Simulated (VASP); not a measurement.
Wanted: the native input for a VASP 6.6.1 run.

| Item | Value |
| --- | --- |
| Task | single point |
| Functional | PBE |
| Potentials or basis | VASP PAW PBE potentials, release 64 (Ga_d, N) |
| Cutoff | 520 eV |
| k mesh | 12 × 12 × 6 |
| Occupations | gaussian, width 0.05 eV |
| Spin | no spin polarisation |
| Dipole correction | no |
| Further INCAR settings | ALGO = Normal; EDIFF = 1e-07; NBANDS = 26 |

The structure of GaN lies in POSCAR:

```
GaN
1.0
    3.2184289164      0.0000000000      0.0000000000
   -1.6092144582      2.7872412019      0.0000000000
    0.0000000000      0.0000000000      5.2430304702
Ga N
2 2
Direct
    0.4032432198      0.6666666667      0.9991316875
    0.7365765531      0.3333333333      0.4991316875
    0.3333333333      0.6666666667      0.3758683125
    0.6666666667      0.3333333333      0.8758683125
```

This cell differs from its parent crystal: all Ga atoms moved +0.225 Å, as atom 1 along Cartesian [1 0 0].

These files were run (other wordings do the same):

INCAR

```
PREC = Accurate ; ENCUT = 520
EDIFF = 1E-7 ; ISMEAR = 0
SIGMA = 0.05 ; LREAL = False
LASPH = True ; NELM = 60
ALGO = Normal ; ISIF = 2
LWAVE = False ; LCHARG = False
GGA = PE ; NBANDS = 26
```

KPOINTS

```
regular mesh
0
Gamma
  12 12 6
```

Potentials or basis: VASP PAW PBE potentials, release 64 (Ga_d, N).

Run with:

```console
$ cat potpaw_PBE.64/Ga_d/POTCAR potpaw_PBE.64/N/POTCAR > POTCAR
$ mpirun -np 1 vasp_std > vasp.out
```

It gave:

The pressure is 4.8 GPa and the largest force is 3.106 eV/Å. The band gap on the k mesh is 1.47 eV, direct.

Caveat: the cell differs from its parent crystal (all Ga atoms moved +0.225 Å, as atom 1 along Cartesian [1 0 0]); forces of over 1 eV/Å act on the atoms, so gaps and moduli don't describe the material at rest.

Wall time 4.5 min on 1 thread of AMD EPYC 9R45 (Zen 5) (shared host), peak memory 0.31 GiB.
